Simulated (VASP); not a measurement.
Runs of VASP 6.6.1 on PbSe. Symmetry: Pm-3m, No. 221, cubic system. The conventional cell has a = 3.784 Å, b = 3.784 Å, c = 3.784 Å, α = 90.00°, β = 90.00°, γ = 90.00°. Within 4.3 Å of Pb (site symmetry m-3m) lie 8 Se at 3.28 Å and 6 Pb at 3.78 Å. Se (site symmetry m-3m) has 8 Pb at 3.28 Å and 6 Se at 3.78 Å within 4.3 Å. 

| level | share of exact exchange | gap on the mesh (eV) | pressure (GPa) |
| --- | --- | --- | --- |
| PBE-based screened hybrid with 5 % exact exchange | 0.05 | none | 0.1 |
| PBE-based screened hybrid with 20 % exact exchange | 0.2 | none | -0.8 |
| PBE-based screened hybrid with 25 % exact exchange | 0.25 | none | (a) |
| PBE-based screened hybrid with 10 % exact exchange | 0.1 | none | -0.2 |

Alike in all rows: task single point; potentials or basis VASP PAW PBE potentials, release 64 (Pb_d, Se); no spin polarisation; cell as given; k mesh 4 × 4 × 4; cutoff (eV) 520; smearing fermi-dirac 0.05 eV.

Problem. Estimate the missing entries.

Solution. (a) -1.1.

Caveats: all runs use coarse meshes; the PAW data sets were made with another functional, which shifts forces and pressure a little; spin-orbit coupling is left out, which moves the levels of the heavy elements.

A k mesh can miss the band edges, and the runs leave out spin-orbit coupling on Pb, Se.

A gap of «none» marks levels without a gap at the run's occupations.

Timing: 4 timed runs behind this (inputs of 2 atoms) took 5 to 7 min of wall time each, on one MPI rank of Intel Xeon Platinum 8488C (Sapphire Rapids). Launch command: `mpirun -np 1 vasp_std > vasp.out`. The hosts were shared, so the times are rough.
